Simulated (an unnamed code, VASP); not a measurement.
# One calculation of In3GaSb2N2, two programs

```
In Ga Sb N
1.0
     6.65947    0.00000    0.00000
    -3.32973    5.76727    0.00000
     0.00000    0.00000    4.96424
In Ga Sb N
3 1 2 2
Direct
  0.50000 0.00000 0.50000
  0.00000 0.50000 0.50000
  0.50000 0.50000 0.50000
  0.00000 0.00000 0.00000
  0.33333 0.66667 0.50000
  0.66667 0.33333 0.50000
  0.33333 0.66667 0.00000
  0.66667 0.33333 0.00000
```

Alike in both runs: task relaxation of cell and atoms; functional PBE; k mesh 2 × 2 × 3; occupations gaussian, width 0.15 eV; no spin polarisation.

|  | VASP | unnamed code |
| --- | --- | --- |
| version | VASP 6.6.1 | unnamed code |
| potentials or method | VASP PAW PBE potentials, release 64 (In_d, Ga_d, Sb, N), cutoff 600 eV | scalar-relativistic, plane waves, PAW |
| valence electrons in the cell | 72 | 92 |

```csv
,VASP,unnamed code,unnamed code less VASP
"gap on the k mesh at the Fermi level, each at its own relaxed structure (eV)",none,none,-
relaxed volume (Å³/atom),40.76,42.75,+1.989
relaxed length of the cell vector where the two differ most in proportion (Å),9.581,9.831,+0.2503
```

A gap of «none» marks a metal or a gap that the smearing closes. VASP's potentials hold 72 valence electrons a cell and the unnamed code's 92, so a difference there can come from the potentials and not from the codes.

The k mesh is coarse, so the values compare programs but aren't converged. Spin-orbit coupling is off throughout. Noted on VASP's run: the volume moved by over 15 %.

How long it took:

|  | VASP | unnamed code |
| --- | --- | --- |
| wall time | not given | 38 s |
| run on | 1 core | 1 thread |
| processor | Intel Xeon Platinum 8488C (Sapphire Rapids) | Intel Xeon 6975P-C (Granite Rapids) |
| launch command | `mpirun -np 1 vasp_std > vasp.out` | `dft run input.yaml --threads 1 --pin off --max-ram 2560MiB --backend cpu --events-out ev --progress --plain --runs-dir out` |

Each run was timed once on a host shared with other jobs, which can slow it. The unnamed code's time covers its whole relaxation, of 15 steps. The unnamed code was a development build. These times show the scale of the cost.
